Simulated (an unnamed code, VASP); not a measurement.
**NiO2 in VASP and in the unnamed code**

```
Ni O
1.0
     2.83561    0.00000    0.00000
    -1.41781    2.45571    0.00000
     0.00000    0.00000    4.67905
Ni O
1 2
Direct
  0.00000 0.00000 0.50000
  0.33333 0.66667 0.29396
  0.66667 0.33333 0.70604
```

Alike in both runs: task single point; functional PBEsol; k mesh 11 × 11 × 6; occupations fermi-dirac, width 0.05 eV; collinear spin.

|  | VASP | unnamed code |
| --- | --- | --- |
| version | VASP 6.6.1 | unnamed code |
| potentials or method | VASP PAW PBE potentials, release 64 (Ni_sv_GW, O) | unnamed-code PAW |
| plane-wave cutoff (eV) | 700 | 420 |
| valence electrons in the cell | 30 | 30 |

```tsv
	VASP	unnamed code	unnamed code less VASP
gap on the k mesh at the Fermi level (eV)	0.84	0.85	+0.008
least direct gap on the mesh (eV)	1.08	1.09	+0.006
pressure (GPa)	-11.3	-11.1	+0.19
traceless stress, the component that is largest in VASP (GPa)	2.02	2.37	+0.350
rms of the force components (eV/Å)	0.431	0.447	+0.0159
net moment per atom (μB)	0.00	0.00	0.000
```

VASP's potentials were made for PBE, not for PBEsol. Atom by atom the forces differ by 0.016 eV/Å (rms over components). With one functional, cell and mesh, what is left measures potentials, basis and numerics.

Noted on the unnamed code's run: odd divisions of the mesh miss points on the zone boundary, where band edges often lie, so the gap on the mesh can be too wide.

How long it took:

- unnamed code: 5.2 s of wall time on 2 threads of an Arm Neoverse V2, started by `dft run input.yaml --threads 2 --pin off --max-ram 5632MiB --backend cpu --events-out ev --progress --plain --runs-dir out`.

Each run was timed once on a host shared with other jobs, which can slow it. A time includes anything else that the run computed. The unnamed code was a development build.
